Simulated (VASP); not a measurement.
## In3Sb2As: relaxation of cell and atoms with PBE

The system is In3Sb2As.

```
As In Sb
1.0
    -2.21690    2.21690    9.40550
     2.21690   -2.21690    9.40550
     2.21690    2.21690   -9.40550
As In Sb
1 3 2
Direct
  0.00000 0.00000 0.00000
  0.58333 0.08333 0.50000
  0.25000 0.75000 0.50000
  0.91667 0.41667 0.50000
  0.66667 0.66667 0.00000
  0.33333 0.33333 0.00000
```

```json
{"Program": "VASP 6.6.1", "Task": "relaxation of cell and atoms", "Functional": "PBE", "Potentials or basis": "VASP PAW PBE potentials, release 64 (As, In_d, Sb)", "Cutoff": "600 eV", "k mesh": "8 × 8 × 8", "Occupations": "fermi-dirac, width 0.02 eV", "Spin": "no spin polarisation", "Dipole correction": "no", "Further INCAR settings": "ALGO = Normal; EDIFF = 1e-06; IBRION = 2; EDIFFG = -0.005; NSW = 80; ISIF = 3"}
```

```json
{
 "Relaxed volume": "34.13 Å³/atom",
 "Relaxed cell": "a = 10.249 Å, b = 10.249 Å, c = 10.249 Å, α = 154.12°, β = 154.12°, γ = 36.92°",
 "Space group after relaxing (to 0.1 Å)": "I-4m2 (No. 119)",
 "Energy gained by relaxing": "78.6 meV/atom",
 "Ionic steps": "13",
 "Pressure after relaxing": "0.0 GPa",
 "Band gap on the k mesh": "zero (filled and empty bands touch)"
}
```

Forces on the atoms (eV/Å):
```
As   0.000  0.000  0.000
In   0.000  0.000  0.002
In   0.000  0.000  0.000
In   0.000  0.000 -0.002
Sb   0.000  0.000  0.002
Sb   0.000  0.000 -0.002
```

Step by step:
| step | energy change (eV) | largest force (eV/Å) | pressure (GPa) | volume (Å³) |
| --- | --- | --- | --- | --- |
| 1 | 0.0000 | 1.1797 | 5.66 | 184.90 |
| 2 | -0.3628 | 0.3803 | -1.71 | 215.59 |
| 3 | -0.4026 | 0.5455 | -0.30 | 207.25 |
| 4 | -0.4320 | 0.3678 | -0.18 | 206.30 |
| 5 | -0.4616 | 0.2738 | 0.15 | 204.17 |
| 6 | -0.4617 | 0.2778 | 0.16 | 204.01 |
| 7 | -0.4701 | 0.1081 | -0.05 | 205.08 |
| 8 | -0.4710 | 0.0278 | -0.15 | 205.60 |
| 9 | -0.4713 | 0.0194 | 0.11 | 204.24 |
| 10 | -0.4715 | 0.0074 | 0.01 | 204.74 |
| 11 | -0.4715 | 0.0088 | 0.00 | 204.79 |
| 12 | -0.4715 | 0.0056 | 0.00 | 204.78 |
| 13 | -0.4715 | 0.0025 | 0.01 | 204.79 |

Final structure:
```xyz
6
Lattice="-2.2949 2.2949 9.7212 2.2949 -2.2949 9.7212 2.2949 2.2949 -9.7212" Properties=species:S:1:pos:R:3 pbc="T T T"
As    0.0000    0.0000    0.0000
In    0.0000    2.2949    1.4788
In    2.2949    0.0000    4.8606
In    0.0000    2.2949    8.2424
Sb    0.0000    0.0000   12.8914
Sb    0.0000    0.0000    6.5510
```

Levels at points of the mesh, in eV from the Fermi level:
```csv
k point,band 25,band 26,band 27,band 28,band 29,band 30
"(0.00, 0.00, 0.00)",-0.70,-0.07,-0.01,-0.01,1.38,1.53
"(0.50, 0.00, 0.00)",-0.95,-0.77,-0.74,0.40,1.58,1.90
"(0.50, 0.50, 0.00)",-2.45,-2.10,-2.09,1.46,1.50,2.59
"(0.50, 0.50, 0.50)",-0.94,-0.60,-0.60,1.35,1.36,1.73
```

It took 2.1 h on 1 thread of Intel(R) Xeon(R) 6975P-C (Granite Rapids) (shared host), peak memory 1.4 GiB.

Caveat: semilocal functionals underestimate gaps, and a narrow one can read as zero; spin-orbit coupling is left out, which moves the levels of the heavy elements.
